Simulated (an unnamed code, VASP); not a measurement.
# Zn: VASP beside the unnamed code

The input INCAR:

```
ALGO = Fast
EDIFF = 1E-6
ENCUT = 520
GGA = PE
ISIF = 2
ISMEAR = 0
LASPH = True
LCHARG = False
LREAL = False
LWAVE = False
NBANDS = 19
NELM = 80
PREC = Accurate
SIGMA = 0.15
```

The input KPOINTS:

```
k-points
0
Gamma
  24 24 10
```

File POSCAR:

```
Zn
1.0
    2.5049101700      0.0000000000      0.0000000000
   -1.2524550850      2.1693158414      0.0000000000
    0.0000000000      0.0000000000      4.9467000000
Zn
2
Direct
    0.3333333333      0.6666666667      0.2500000000
    0.6666666667      0.3333333333      0.7500000000
```

Input for the unnamed code:

```yaml
crystal:
  lattice:
    - [2.50491017, 0.0, 0.0]
    - [-1.252455085, 2.1693158414, 0.0]
    - [0.0, 0.0, 4.9467]
  atoms:
    - { symbol: Zn, position: [0.3333333333, 0.6666666667, 0.25] }
    - { symbol: Zn, position: [0.6666666667, 0.3333333333, 0.75] }
basis:
  ecutwfc: 420
kpoints:
  mp_grid: { grid: [24, 24, 10] }
hamiltonian:
  xc: pbe
scf:
  occupations: { method: gaussian, width: 0.15 }
output:
  forces: true
  stress: true
  eigenvalues: true
```

Change from the starting cell: strain -0.0600 x Voigt [1, 1, 0, 0, 0, 0], atoms carried along.

Alike in both runs: task single point; functional PBE; k mesh 24 × 24 × 10; occupations gaussian, width 0.15 eV; no spin polarisation.

```csv
,VASP,unnamed code
version,VASP 6.6.1,unnamed code
potentials or method,"VASP PAW PBE potentials, release 64 (Zn)","scalar-relativistic, plane waves, PAW"
plane-wave cutoff (eV),520,420
valence electrons in the cell,24,24
```

```csv
,VASP,unnamed code,unnamed code less VASP
gap on the k mesh at the Fermi level (eV),none,none,-
pressure (GPa),15.3,14.7,-0.52
"traceless stress, the component that is largest in VASP (GPa)",-7.59,-7.31,+0.284
```

A gap of «none» marks a metal or a gap that the smearing closes. With one functional, cell and mesh, what is left measures potentials, basis and numerics.

How long it took:

|  | VASP | unnamed code |
| --- | --- | --- |
| wall time | not given | 7.6 s |
| run on | 1 core | 1 thread |
| processor | Intel Xeon 8259CL | Arm Neoverse V1 |
| launch command | `mpirun -np 1 vasp_std > vasp.out` | `dft run input.yaml --threads 1 --pin off --max-ram 2560MiB --backend cpu --events-out ev --progress --plain --runs-dir out` |

Each run was timed once on a shared host, so it is rough. A time includes anything else that the run computed. The unnamed code was a development build.
